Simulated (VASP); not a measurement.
Set up this calculation in VASP 6.6.1, as the native input.

```
Task                   : single point
Functional             : LDA
Potentials or basis    : VASP PAW LDA potentials, release 64 (Ba_sv, Sr_sv)
Cutoff                 : 500 eV
k mesh                 : 5 × 5 × 5
Occupations            : methfessel-paxton, width 0.025 eV
Spin                   : no spin polarisation
Dipole correction      : no
Further INCAR settings : ALGO = Normal; EDIFF = 1e-06; NBANDS = 17
```

The structure of BaSr lies in POSCAR:

```
BaSr
1.0
    0.0000000000      3.2755019900      3.2755019900
    3.2755019900      0.0000000000      3.2755019900
    3.2755019900      3.2755019900      0.0000000000
Ba Sr
1 1
Direct
    0.4937520000      0.5124590000      0.4952550000
    0.0034370000      0.0043240000     -0.0009060000
```

The input as run:

INCAR

```
  PREC = Accurate
  ENCUT = 500
  EDIFF = 1E-6
  ISMEAR = 1
  SIGMA = 0.025
  LREAL = False
  LASPH = True
  NELM = 120
  ALGO = Normal
  ISIF = 2
  LWAVE = False
  LCHARG = False
  NBANDS = 17
  GGA_COMPAT = False
```

KPOINTS

```
Automatic mesh
0
Gamma
  5 5 5
```

Potentials or basis: VASP PAW LDA potentials, release 64 (Ba_sv, Sr_sv).

Command:

```console
$ cat potpaw_LDA.64/Ba_sv/POTCAR potpaw_LDA.64/Sr_sv/POTCAR > POTCAR
$ mpirun -np 1 vasp_std > vasp.out
```

Results of the run:

- Pressure: 8.5 GPa
- Largest force: 0.005 eV/Å
- Band gap on the k mesh: zero (bands 10 and 11 overlap by 0.38 eV)

Caveat: the cell stands under pressure; spin-orbit coupling is left out, which moves the levels of the heavy elements.

Wall time 72 s on 1 thread of Intel Xeon 8481C, with other jobs on the host, peak memory 0.22 GiB.
